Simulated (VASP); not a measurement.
## MnAs: single point with PBE+U

The system is MnAs.

```
Mn As
1.0
     0.00000    2.64847    2.64847
     2.64847    0.00000    2.64847
     2.64847    2.64847    0.00000
Mn As
1 1
Direct
  0.00000 0.00000 0.00000
  0.50000 0.50000 0.50000
```

* Program: VASP 6.6.1
* Task: single point
* Functional: PBE
* Potentials or basis: VASP PAW PBE potentials, release 64 (Mn_pv, As)
* Cutoff: 400 eV
* k mesh: 6 × 6 × 6
* Occupations: fermi-dirac, width 0.1 eV
* Spin: collinear spin, ferromagnetic start
* Starting moments: [4.0, 0.0] μB
* Hubbard terms: Mn d U = 2.44 eV
* Dipole correction: no
* k mesh for the DOS: 9 × 9 × 9
* Occupations for the DOS: tetrahedron
* Further INCAR settings: ALGO = Normal; EDIFF = 1e-06

- Net moment: 3.99 μB per cell
- Site moments: Mn +4.14; As -0.20 μB
- Valence electrons inside the program's atomic spheres: Mn 11.40; As 2.80

Levels at points of the mesh, in eV from the Fermi level:
Spin up:
```tsv
k point	band 8	band 9	band 10	band 11	band 12	band 13	band 14	band 15
(0.00, 0.00, 0.00)	-3.85	-3.85	1.01	1.01	1.01	4.15	9.13	9.13
```
Spin down:
| k point | band 5 | band 6 | band 7 | band 8 | band 9 | band 10 |
| --- | --- | --- | --- | --- | --- | --- |
| (0.00, 0.00, 0.00) | 0.79 | 0.79 | 0.79 | 1.00 | 1.00 | 1.27 |

Eigenvalues of the final occupation matrices:
```csv
site,spin,trace,eigenvalues
site 1 d,1,4.49,0.86 0.86 0.92 0.92 0.92
site 1 d,2,0.45,0.04 0.04 0.04 0.17 0.17
```

It took 25 s on 1 thread of AMD EPYC 7R13 Processor (Zen 3), with other jobs on the host, peak memory 0.12 GiB.

Caveat: a cell with one magnetic atom can't hold antiferromagnetic order, which such compounds often take; the U is typed as a test and isn't derived for this compound. The state reached can hang on the start; a lower one may exist.
